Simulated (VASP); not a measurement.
## Hf6TaO16 (a cell with a defect): single point with PBE

The system is Hf6TaO16 (a cell with a defect).

```
Hf Ta O
1.0
    -3.60477    3.60477    5.26471
     3.60477   -3.60477    5.26471
     3.60477    3.60477   -5.26471
Hf Ta O
6 1 16
Direct
  0.02776 0.00764 0.50796
  0.51825 0.98963 0.96753
  0.98011 0.00796 0.97377
  0.99626 0.54928 0.53328
  0.51596 0.07087 0.53128
  0.48924 0.52574 0.96453
  0.08316 0.49098 0.05226
  0.10260 0.36473 0.69641
  0.18019 0.79659 0.32744
  0.69784 0.30601 0.27473
  0.61756 0.90932 0.72148
  0.38570 0.16570 0.76773
  0.36980 0.49306 0.16464
  0.85760 0.97414 0.16515
  0.94336 0.68192 0.81565
  0.02255 0.38001 0.20098
  0.16852 0.92926 0.79576
  0.67681 0.40847 0.81602
  0.51148 0.88274 0.19577
  0.28657 0.15895 0.30820
  0.35559 0.62286 0.71929
  0.88315 0.12758 0.71859
  0.81409 0.69010 0.32209
```

```yaml
Program: VASP 6.6.1
Task: single point
Functional: PBE
Potentials_or_basis: VASP PAW PBE potentials, release 64 (Hf_pv, Ta_pv, O)
Cutoff: 520 eV
k_mesh: 1 × 1 × 1, shifted
Occupations: fermi-dirac, width 0.01 eV
Spin: no spin polarisation
```

The largest force is 3.460 eV/Å.

Forces on the atoms (eV/Å):
```
Hf   0.264  0.160 -0.358
Hf  -0.123  0.075 -0.187
Hf   0.019  0.258 -0.293
Hf   0.096  0.064  0.062
Hf   0.086 -0.059  0.003
Hf   0.077 -0.039  0.180
Ta  -0.867 -3.347  0.132
O    0.093  0.117 -0.071
O    0.330 -0.032  0.352
O   -0.142 -0.003 -0.046
O    0.352  0.242  0.508
O    0.044 -0.243  0.254
O    0.040  0.231  0.160
O   -0.046  0.030  0.076
O   -0.014  0.582  0.034
O   -0.130  0.253 -0.430
O   -0.205  0.003  0.047
O    0.168  0.417  0.028
O   -0.019  0.327  0.149
O   -0.328  0.306 -0.763
O    0.069  0.146 -0.172
O    0.205  0.284  0.350
O    0.031  0.226 -0.013
```

Levels at points of the mesh, in eV from the Fermi level:
```csv
k point,band 83,band 84,band 85,band 86,band 87,band 88
"(0.25, 0.25, 0.25)",-0.69,-0.58,-0.37,3.08,3.41,3.52
```

Run time: 2.3 min on 1 thread of Intel Xeon 8481C, on a shared host, peak memory 0.43 GiB.

Caveat: the k points lie up to 1.06 Å⁻¹ apart, too coarse for converged energies, forces and pressures; the cell carries a net charge on a neutralising background, which shifts energy and pressure; the cell is charged against a uniform background, so pressure and absolute levels hang on convention; spin-orbit coupling is left out, which moves the levels of the heavy elements.
